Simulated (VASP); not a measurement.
# Be (Pm-3m) in VASP: further runs

The runs below take Be through single point, with r2SCAN.

All numbers are computed with VASP 6.6.1; they aren't measurements. Logs are shortened: lines on timing, memory, paths and dates and some standing lists are left out, and cuts for length are marked.

## (1) The cell of the first run

The structure is cubic, space group Pm-3m (No. 221). Conventional cell: a = 2.144 Å, b = 2.144 Å, c = 2.144 Å, α = 90.00°, β = 90.00°, γ = 90.00°. Be (site symmetry m-3m) has 6 Be at 2.14 Å within 2.8 Å.

## (2) Single point, r2SCAN (functional r2scan, volume scaled by 0.96)

POSCAR

```
Be
1.0
    2.1435829045      0.0000000000      0.0000000000
    0.0000000000      2.1435829045      0.0000000000
    0.0000000000      0.0000000000      2.1435829045
Be
1
Direct
    0.0000000000      0.0000000000      0.0000000000
```

INCAR.step1

```
SYSTEM = Be
ALGO = Normal
EDIFF = 1E-5
ENCUT = 660
GGA = PE
GGA_COMPAT = .FALSE.
ISMEAR = -1
LASPH = .TRUE.
LCHARG = .FALSE.
LREAL = .FALSE.
LWAVE = .TRUE.
NBANDS = 7
NELM = 120
PREC = Accurate
SIGMA = 0.05
```

INCAR.step2

```
SYSTEM = Be
ALGO = Normal
EDIFF = 1E-6
ENCUT = 660
GGA_COMPAT = .FALSE.
ISIF = 2
ISMEAR = -1
ISTART = 1
LASPH = .TRUE.
LCHARG = .FALSE.
LMIXTAU = .TRUE.
LREAL = .FALSE.
LWAVE = .FALSE.
METAGGA = R2SCAN
NBANDS = 7
NELM = 120
PREC = Accurate
SIGMA = 0.05
```

KPOINTS

```
k-points
0
G
  15 15 15
  0 0 0
```

Potentials or basis: VASP PAW PBE potentials, release 64 (Be).

Command:

```sh
> cat potpaw_PBE.64/Be/POTCAR > POTCAR
> cp INCAR.step1 INCAR
> mpirun -np 1 vasp_std > vasp.out
> cp INCAR.step2 INCAR
> mpirun -np 1 vasp_std > vasp.out
```

OUTCAR:

```text
SYSTEM = Be
   EDIFF = 1E-6
   ENCUT = 660
   ISIF = 2
   ISMEAR = -1
   ISTART = 1
   LASPH = .TRUE.
   LREAL = .FALSE.
   METAGGA = R2SCAN
   NELM = 120
   PREC = Accurate

 ion  position               nearest neighbor table
   1  0.000  0.000  0.000-

  LATTYP: Found a simple cubic cell.
 ALAT       =     2.1435829045

  Lattice vectors:

 A1 = (   2.1435829045,   0.0000000000,   0.0000000000)
 A2 = (   0.0000000000,   2.1435829045,   0.0000000000)
 A3 = (   0.0000000000,   0.0000000000,   2.1435829045)

Analysis of symmetry for initial positions (statically):
=====================================================================
 Subroutine PRICEL returns:
 Original cell was already a primitive cell.

 Routine SETGRP: Setting up the symmetry group for a
 simple cubic supercell.

 Subroutine GETGRP returns: Found 48 space group operations
 (whereof 48 operations were pure point group operations)
 out of a pool of 48 trial point group operations.

The static configuration has the point symmetry O_h .

Analysis of symmetry for dynamics (positions and initial velocities):
=====================================================================
 Subroutine PRICEL returns:
 Original cell was already a primitive cell.

 Routine SETGRP: Setting up the symmetry group for a
 simple cubic supercell.

 Subroutine GETGRP returns: Found 48 space group operations
 (whereof 48 operations were pure point group operations)
 out of a pool of 48 trial point group operations.

The dynamic configuration has the point symmetry O_h .

 Subroutine INISYM returns: Found 48 space group operations
 (whereof 48 operations are pure point group operations),
 and found     1 'primitive' translations

----------------------------------------------------------------------------------------

                                     Primitive cell

  volume of cell :       9.8497

  direct lattice vectors                    reciprocal lattice vectors
     2.143582905  0.000000000  0.000000000     0.466508665  0.000000000  0.000000000
     0.000000000  2.143582905  0.000000000     0.000000000  0.466508665  0.000000000
     0.000000000  0.000000000  2.143582905     0.000000000  0.000000000  0.466508665

  length of vectors
     2.143582905  2.143582905  2.143582905     0.466508665  0.466508665  0.466508665

  position of ions in fractional coordinates (direct lattice)
     0.000000000  0.000000000  0.000000000

[... 68 lines left out ...]
   ICHARG =      0    charge: 1-file 2-atom 10-const
   ISPIN  =      1    spin polarized calculation?
   LNONCOLLINEAR =      F non collinear calculations
   LSORBIT =      F    spin-orbit coupling
   LASPH  =      T    aspherical Exc in radial PAW
   ENCUT  =  660.0 eV  48.51 Ry    6.96 a.u.   4.49  4.49  4.49*2*pi/ulx,y,z
   NELM   =    120;   NELMIN=  2; NELMDL=  0     # of ELM steps
   EDIFF  = 0.1E-05   stopping-criterion for ELM
   LREAL  =      F    real-space projection
[... 7 lines left out ...]
   TEBEG  =    0.0;   TEEND  =   0.0 temperature during run
   PSTRESS=    0.0 pullay stress
   NELECT =       2.0000    total number of electrons
   NUPDOWN=      -1.0000    fix difference up-down
   EMIN   =  10.00;   EMAX   =-10.00  energy-range for DOS
   EFERMI =   0.00;   METHOD = LEGACY
   ISMEAR =    -1;   SIGMA  =   0.05  broadening in eV -4-tet -1-fermi 0-gaus
   EFERMI_NEDOS =   21; number of points for ismear=-14 and -15
   IALGO  =     38    algorithm
   IMIX   =      4    mixing-type and parameters
     AMIX     =   0.40;   BMIX     =  1.00
     AMIX_MAG =   1.60;   BMIX_MAG =  1.00
  volume/ion in A,a.u.               =       9.85        66.47
  Fermi-wavevector in a.u.,A,eV,Ry     =   0.962228  1.818347 12.597393  0.925882
  Thomas-Fermi vector in A             =   2.091668
   LORBIT       =      0    0 simple, 1 ext, 2 COOP (PROOUT), +10 PAW based schemes
   METAGGA = R2SCAN    functional components
   LHFCALC =     F    Hartree Fock is set to
   AEXX    =    0.0000 exact exchange contribution
   IVDW    =     0    specifies the selected vdW correction
   LEPSILON=     F    determine dielectric tensor
   LRPA    =     F    only Hartree local field effects (RPA)
 non-spin polarized calculation
  energy-cutoff  :      660.00
  volume of cell :        9.85
 maximum number of plane-waves:       393
 NGX is ok and might be reduce to    18
   NGX =  9   NGY =  9   NGZ =  9

 number of electron       2.0000000 magnetization

 Free energy of the ion-electron system (eV)
  ---------------------------------------------------
  ext. energy  EPLUGINS =         0.00000000
  ---------------------------------------------------
  free energy    TOTEN  =        -3.27609480 eV

  energy without entropy =       -3.27263447  energy(sigma->0) =       -3.27436463

 E-fermi :   5.2420     XC(G=0): -10.5581

 val. band max:        5.2384628301   @ k =   0.4667   0.3333   0.2667
 cond. band min:       5.2505419773   @ k =   0.4000   0.0667   0.0000
 fundamental gap:      0.0120791473
 Fermi energy:         5.2419990805

 k-point     1 :       0.0000    0.0000    0.0000
  band No.  band energies     occupation
      1      -5.5844      2.00000
      2      20.3445      0.00000
      3      20.3445      0.00000
      4      20.3445      0.00000
      5      25.8653      0.00000
      6      25.8653      0.00000
      7      35.9785      0.00000
[... 221 lines left out ...]
 k-point    24 :       0.3333    0.2000    0.0000
  band No.  band energies     occupation
      1      -1.4602      2.00000
      2       7.9978      0.00000
      3      16.9251      0.00000
      4      24.0705      0.00000
      5      26.6343      0.00000
      6      34.7141      0.00000
      7      40.3221      0.00000

 [... further k-points ...]

------------------------ aborting loop because EDIFF is reached ----------------------------------------

  FORCE on cell =-STRESS in cart. coord.  units (eV):
  Direction    XX          YY          ZZ          XY          YZ          ZX
  --------------------------------------------------------------------------------------
  -------------------------------------------------------------------------------------
  Total        0.1928720      0.1928720      0.1928720      0.0000000      0.0000000      0.0000000
  in kB       31.3732078     31.3732078     31.3732078      0.0000000      0.0000000      0.0000000
  external PRESSURE =      31.3732078 kB  Pullay stress =       0.0000000 kB

 VOLUME and BASIS-vectors are now :
 -----------------------------------------------------------------------------
  energy-cutoff  :      660.00
  volume of cell :        9.85
      direct lattice vectors                 reciprocal lattice vectors
     2.143582905  0.000000000  0.000000000     0.466508665  0.000000000  0.000000000
     0.000000000  2.143582905  0.000000000     0.000000000  0.466508665  0.000000000
     0.000000000  0.000000000  2.143582905     0.000000000  0.000000000  0.466508665

 POSITION                                       TOTAL-FORCE (eV/Angst)
 -----------------------------------------------------------------------------------
      0.00000      0.00000      0.00000         0.000000      0.000000      0.000000
 -----------------------------------------------------------------------------------
    total drift:                                0.000000      0.000000     -0.000000

  FREE ENERGIE OF THE ION-ELECTRON SYSTEM (eV)
  ---------------------------------------------------
  free  energy   TOTEN  =        -3.2760948018 eV

  energy  without entropy=       -3.2726344672  energy(sigma->0) =       -3.27436463
```

OSZICAR.step1:

```text
N       E                     dE             d eps       ncg     rms          rms(c)
DAV:   1    -0.137300027363E+01   -0.13730E+01   -0.11534E+03  1743   0.277E+02
DAV:   2    -0.277363487856E+01   -0.14006E+01   -0.13401E+01  2310   0.270E+01
DAV:   3    -0.277710481740E+01   -0.34699E-02   -0.34684E-02  2002   0.121E+00
DAV:   4    -0.277710561760E+01   -0.80019E-06   -0.80043E-06  2415   0.198E-02
DAV:   5    -0.277710561790E+01   -0.30445E-09   -0.21180E-09  1932   0.147E-04    0.571E-01
DAV:   6    -0.276394228638E+01    0.13163E-01   -0.16757E-03  1932   0.379E-01    0.348E-01
DAV:   7    -0.275852019700E+01    0.54221E-02   -0.16433E-03  1911   0.392E-01    0.347E-02
DAV:   8    -0.275851017653E+01    0.10020E-04   -0.68743E-06  2212   0.226E-02    0.422E-03
DAV:   9    -0.275851013888E+01    0.37657E-07   -0.13012E-06  1155   0.763E-03
   1 F= -.27585101E+01 E0= -.27566977E+01  d E =-.362481E-02
```

It took 27 s on 1 thread of Intel Xeon Platinum 8259CL at 2.50GHz (Skylake/Cascade Lake), shared host; peak memory 0.12 GiB.

Results:

| Item | Value |
| --- | --- |
| Free energy | -3.2761 eV |
| Pressure | 3.1 GPa |
| Band gap on the k mesh | zero (band 1 reaches 10.77 eV, above the bottom of band 2 at 3.56 eV) |

Caveat: the cell differs from its parent crystal (functional r2scan, volume scaled by 0.96); the PAW data sets were made with another functional, which shifts forces and pressure a little.

## (3) Single point, r2SCAN

This run uses another cell than the first one, of 10.26 Å³/atom, 1.042 times its volume.

POSCAR

```
Be
1.0
    2.1729507032      0.0000000000      0.0000000000
    0.0000000000      2.1729507032      0.0000000000
    0.0000000000      0.0000000000      2.1729507032
Be
1
Direct
    0.0000000000      0.0000000000      0.0000000000
```

INCAR.step1

```
PREC     = Accurate       # precision mode
ENCUT    = 660            # plane-wave cutoff, eV
ISMEAR   = -1             # smearing method
SIGMA    = 0.05           # smearing width, eV
LREAL    = F              # projectors in reciprocal space
LASPH    = T              # aspherical terms in the spheres
NELM     = 120            # most SCF steps
NBANDS   = 7              # bands
GGA      = PE             # functional
ALGO     = Normal         # electronic algorithm
EDIFF    = 1E-5           # SCF threshold, eV
LWAVE    = T              # write WAVECAR
LCHARG   = F              # write CHGCAR
GGA_COMPAT= F
```

INCAR.step2

```
PREC     = Accurate       # precision mode
ENCUT    = 660            # plane-wave cutoff, eV
EDIFF    = 1E-6           # SCF threshold, eV
ISMEAR   = -1             # smearing method
SIGMA    = 0.05           # smearing width, eV
LREAL    = F              # projectors in reciprocal space
LASPH    = T              # aspherical terms in the spheres
NELM     = 120            # most SCF steps
ALGO     = Normal         # electronic algorithm
ISIF     = 2              # what is computed and relaxed
LWAVE    = F              # write WAVECAR
LCHARG   = F              # write CHGCAR
METAGGA  = R2SCAN         # meta-GGA
LMIXTAU  = T            
NBANDS   = 7              # bands
ISTART   = 1            
GGA_COMPAT= F
```

KPOINTS

```
regular mesh
0
Gamma
  15 15 15
```

Potentials or basis: VASP PAW PBE potentials, release 64 (Be).

Command:

```sh
> cat potpaw_PBE.64/Be/POTCAR > POTCAR
> cp INCAR.step1 INCAR
> mpirun -np 1 vasp_std > vasp.out
> cp INCAR.step2 INCAR
> mpirun -np 1 vasp_std > vasp.out
```

OUTCAR:

```text
PREC = Accurate
   ENCUT = 660
   EDIFF = 1E-6
   ISMEAR = -1
   LREAL = F
   LASPH = T
   NELM = 120
   ISIF = 2
   METAGGA = R2SCAN
   ISTART = 1

 ion  position               nearest neighbor table
   1  0.000  0.000  0.000-

  LATTYP: Found a simple cubic cell.
 ALAT       =     2.1729507032

  Lattice vectors:

 A1 = (   2.1729507032,   0.0000000000,   0.0000000000)
 A2 = (   0.0000000000,   2.1729507032,   0.0000000000)
 A3 = (   0.0000000000,   0.0000000000,   2.1729507032)

Analysis of symmetry for initial positions (statically):
=====================================================================
 Subroutine PRICEL returns:
 Original cell was already a primitive cell.

 Routine SETGRP: Setting up the symmetry group for a
 simple cubic supercell.

 Subroutine GETGRP returns: Found 48 space group operations
 (whereof 48 operations were pure point group operations)
 out of a pool of 48 trial point group operations.

The static configuration has the point symmetry O_h .

Analysis of symmetry for dynamics (positions and initial velocities):
=====================================================================
 Subroutine PRICEL returns:
[... 157 lines left out ...]
 cond. band min:       4.9567196834   @ k =   0.4667   0.3333   0.2667
 fundamental gap:      0.0614180427
 Fermi energy:         4.9174141955

 k-point     1 :       0.0000    0.0000    0.0000
  band No.  band energies     occupation
      1      -5.6510      2.00000
      2      19.6168      0.00000
      3      19.6168      0.00000
      4      19.6168      0.00000
      5      25.0952      0.00000
      6      25.0952      0.00000
      7      34.7565      0.00000
[... 221 lines left out ...]
 k-point    24 :       0.3333    0.2000    0.0000
  band No.  band energies     occupation
      1      -1.6001      2.00000
      2       7.6131      0.00000
      3      16.2721      0.00000
      4      23.2169      0.00000
      5      25.8151      0.00000
      6      33.6453      0.00000
      7      39.1586      0.00000

 [... further k-points ...]

------------------------ aborting loop because EDIFF is reached ----------------------------------------

  FORCE on cell =-STRESS in cart. coord.  units (eV):
  Direction    XX          YY          ZZ          XY          YZ          ZX
  --------------------------------------------------------------------------------------
  -------------------------------------------------------------------------------------
  Total       -0.0101431     -0.0101431     -0.0101431      0.0000000      0.0000000      0.0000000
  in kB       -1.5839131     -1.5839131     -1.5839131      0.0000000      0.0000000      0.0000000
  external PRESSURE =      -1.5839131 kB  Pullay stress =       0.0000000 kB

 VOLUME and BASIS-vectors are now :
 -----------------------------------------------------------------------------
  energy-cutoff  :      660.00
  volume of cell :       10.26
      direct lattice vectors                 reciprocal lattice vectors
     2.172950703  0.000000000  0.000000000     0.460203721  0.000000000  0.000000000
     0.000000000  2.172950703  0.000000000     0.000000000  0.460203721  0.000000000
     0.000000000  0.000000000  2.172950703     0.000000000  0.000000000  0.460203721

 POSITION                                       TOTAL-FORCE (eV/Angst)
 -----------------------------------------------------------------------------------
      0.00000      0.00000      0.00000         0.000000      0.000000      0.000000
 -----------------------------------------------------------------------------------
    total drift:                               -0.000000      0.000000     -0.000000

  FREE ENERGIE OF THE ION-ELECTRON SYSTEM (eV)
  ---------------------------------------------------
  free  energy   TOTEN  =        -3.2797844803 eV

  energy  without entropy=       -3.2763754130  energy(sigma->0) =       -3.27807995
```

OUTCAR.step1:

```text
PREC = Accurate
   ENCUT = 660
   ISMEAR = -1
   LREAL = F
   LASPH = T
   NELM = 120
[... 453 lines left out ...]

 POSITION                                       TOTAL-FORCE (eV/Angst)
 -----------------------------------------------------------------------------------
      0.00000      0.00000      0.00000         0.000000      0.000000      0.000000
 -----------------------------------------------------------------------------------
    total drift:                               -0.000000     -0.000000     -0.000000

  FREE ENERGIE OF THE ION-ELECTRON SYSTEM (eV)
  ---------------------------------------------------
  free  energy   TOTEN  =        -2.7626972261 eV

  energy  without entropy=       -2.7590915511  energy(sigma->0) =       -2.76089439
```

OSZICAR.step1:

```text
N       E                     dE             d eps       ncg     rms          rms(c)
DAV:   1    -0.129712516487E+01   -0.12971E+01   -0.12679E+03  1729   0.286E+02
DAV:   2    -0.277354487035E+01   -0.14764E+01   -0.14442E+01  2282   0.264E+01
DAV:   3    -0.277899540971E+01   -0.54505E-02   -0.54416E-02  1981   0.141E+00
DAV:   4    -0.277899678181E+01   -0.13721E-05   -0.13726E-05  2366   0.225E-02
DAV:   5    -0.277899678326E+01   -0.14523E-08   -0.82689E-09  1974   0.261E-04    0.547E-01
DAV:   6    -0.276755856226E+01    0.11438E-01   -0.13374E-03  1995   0.332E-01    0.333E-01
DAV:   7    -0.276270550453E+01    0.48531E-02   -0.13590E-03  1855   0.347E-01    0.301E-02
DAV:   8    -0.276269722614E+01    0.82784E-05   -0.53140E-06  2261   0.175E-02
   1 F= -.27626972E+01 E0= -.27608944E+01  d E =-.360568E-02
```

Run time: 31 s. Hardware: 1 thread of Intel Xeon Platinum 8259CL at 2.50GHz (Skylake/Cascade Lake), shared host; peak memory 0.12 GiB.

Results:

* Free energy: -3.2798 eV
* Pressure: -0.2 GPa
* Band gap on the k mesh: zero (band 1 reaches 10.31 eV, above the bottom of band 2 at 3.20 eV)

Caveat: the PAW data sets were made with another functional, which shifts forces and pressure a little.
